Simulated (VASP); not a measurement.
Runs of VASP 6.6.1 on Zn. The structure is that of space group Fd-3m (No. 227), or close to it. The cells are those of the table. This isn't the form of Zn at room conditions, which is hcp.

```csv
spin,cell,k mesh,gap on the mesh (eV),pressure (GPa)
off,"a = 4.176 Å, angles 60.0°, 2 atoms",11 × 11 × 11,none,(b)
"non-collinear, zero start, SOC","a = 4.021 Å, angles 60.0°, 2 atoms",10 × 10 × 10,-,0.2
off,"a = 4.021 Å, angles 60.0°, 2 atoms",16 × 16 × 16,none,0.3
off,"a = 4.126 Å, angles 60.0°, 2 atoms",11 × 11 × 11,none,-2.0
off,"a = 3.911 Å, angles 60.0°, 2 atoms",11 × 11 × 11,none,4.0
off,"a = 4.021 Å, angles 60.0°, 2 atoms",11 × 11 × 11,none,0.2
off,"a = 3.853 Å, angles 60.0°, 2 atoms",11 × 11 × 11,none,6.6
off,"a = 3.967 Å, angles 60.0°, 2 atoms",11 × 11 × 11,none,(a)
off,"a = 4.074 Å, angles 60.0°, 2 atoms",11 × 11 × 11,none,-1.0
```

Alike in all rows: task single point; level r2SCAN; potentials or basis VASP PAW PBE potentials, release 64 (Zn); cutoff (eV) 520; smearing fermi-dirac 0.1 eV.

Estimate the missing entries.

(a) 1.9; (b) -2.8.

Caveats: the PAW data sets were made with another functional, which shifts forces and pressure a little; the cell stands under pressure (at least some runs).

A gap of «none» marks levels without a gap at the run's occupations.

Wall time of the runs with 2 atoms in the input: r2SCAN single point (8 runs), 1.7 to 6.5 min each; r2SCAN single point with spin-orbit coupling, 11 min. They ran on one MPI rank of Intel Xeon 8481C. Launch command of the longest: `mpirun -np 1 vasp_ncl > vasp.out`. Each time covers all that its run computed. The hosts were shared with other jobs, which can slow a run.
